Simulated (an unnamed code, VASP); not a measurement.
One calculation of KI, two programs

```
K I
1.0
     0.00000    3.28071    3.28071
     3.28071    0.00000    3.28071
     3.28071    3.28071    0.00000
K I
1 1
Direct
  0.00000 0.00000 0.00000
  0.50000 0.50000 0.50000
```

Alike in both runs: task single point; functional PBE; k mesh 6 × 6 × 6; occupations gaussian, width 0.02 eV; no spin polarisation.

|  | VASP | unnamed code |
| --- | --- | --- |
| version | VASP 6.6.1 | unnamed code |
| potentials or method | VASP PAW PBE potentials, release 64 (K_sv, I) | scalar-relativistic, plane waves, PAW |
| plane-wave cutoff (eV) | 500 | 420 |
| valence electrons in the cell | 16 | 26 |

```csv
,VASP,unnamed code,unnamed code less VASP
gap on the k mesh at the Fermi level (eV),4.44,4.45,+0.011
least direct gap on the mesh (eV),4.56,4.57,+0.007
pressure (GPa),5.6,5.5,-0.08
```

The functional is the same, so the differences come from potentials, cutoffs and numerics. VASP's potentials hold 16 valence electrons a cell and the unnamed code's 26, so a difference there can come from the potentials and not from the codes.

Neither program's run includes spin-orbit coupling.
